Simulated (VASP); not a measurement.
Input of a VASP 6.6.1 run:

Contents of INCAR:

```
PREC = Accurate
ENCUT = 520
EDIFF = 1E-6
ISMEAR = -1
SIGMA = 0.1
LREAL = False
LASPH = True
NELM = 60
ALGO = Normal
ISIF = 2
LWAVE = False
LCHARG = False
GGA = B5
ALDAX = 1.0
AGGAX = 1.0
AGGAC = 1.0
ALDAC = 0.0
NBANDS = 19
```

KPOINTS

```
Automatic mesh
0
Gamma
  16 16 8
```

Contents of POSCAR:

```
Cr
1.0
    2.5080946450      0.0000000000      0.0000000000
   -1.2540473225      2.1720736777      0.0000000000
    0.0000000000      0.0000000000      4.5276618927
Cr
2
Direct
    0.3333333333      0.6666666667      0.2500000000
    0.6666666667      0.3333333333      0.7500000000
```

Potentials or basis: VASP PAW PBE potentials, release 64 (Cr_pv).

Launch:

```console
$ cat potpaw_PBE.64/Cr_pv/POTCAR > POTCAR
$ mpirun -np 1 vasp_std > vasp.out
```

Q: Estimate the band gap on the k mesh.

A: Zero (band 12 reaches 11.31 eV, above the bottom of band 13 at 10.07 eV).

Q: Estimate the pressure.

A: -0.1 GPa.

Caveat: the PAW data sets were made with another functional, which shifts forces and pressure a little; the run has no spin polarisation. Spin polarisation is off, so any magnetic state and its effect on volume and gap are missing.

The BLYP single point behind this (2 atoms in its input) took 49 s of wall time on one MPI rank of Intel Xeon 6975P-C. The host was shared, so the time is rough.
